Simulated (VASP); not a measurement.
RuW9 (v1.c), 10 atoms in the cell. The cell holds a slab with vacuum, 10 atoms: a = 3.184 Å, b = 4.502 Å, c = 21.005 Å, α = 90.00°, β = 90.00°, γ = 90.00°. 

```yaml
Program: VASP 6.6.1
Task: single point
Functional: PBE
Potentials_or_basis: VASP PAW PBE potentials, release 64 (W_sv, Ru_pv)
Cutoff: 520 eV
k_mesh: 12 × 8 × 1
Occupations: methfessel-paxton, width 0.1 eV
Spin: no spin polarisation
Dipole_correction: yes
Further_INCAR_settings: ALGO = Normal; EDIFF = 1e-07; NBANDS = 81
```

Potentials or basis: VASP PAW PBE potentials, release 64 (W_sv, Ru_pv).

Command:

```bash
$ cat potpaw_PBE.64/W_sv/POTCAR potpaw_PBE.64/Ru_pv/POTCAR > POTCAR
$ mpirun -np 1 vasp_std > vasp.out
```

Hardware: 1 thread of Intel(R) Xeon(R) Platinum 8259CL CPU @ 2.50GHz (Skylake/Cascade Lake), with other jobs on the host.

Task: How long does it take, and how much memory?

Result: Run time: 47 min on 1 thread of Intel(R) Xeon(R) Platinum 8259CL CPU @ 2.50GHz (Skylake/Cascade Lake), on a shared host, peak memory 0.76 GiB. Counts: scf iterations 35, k points 35.
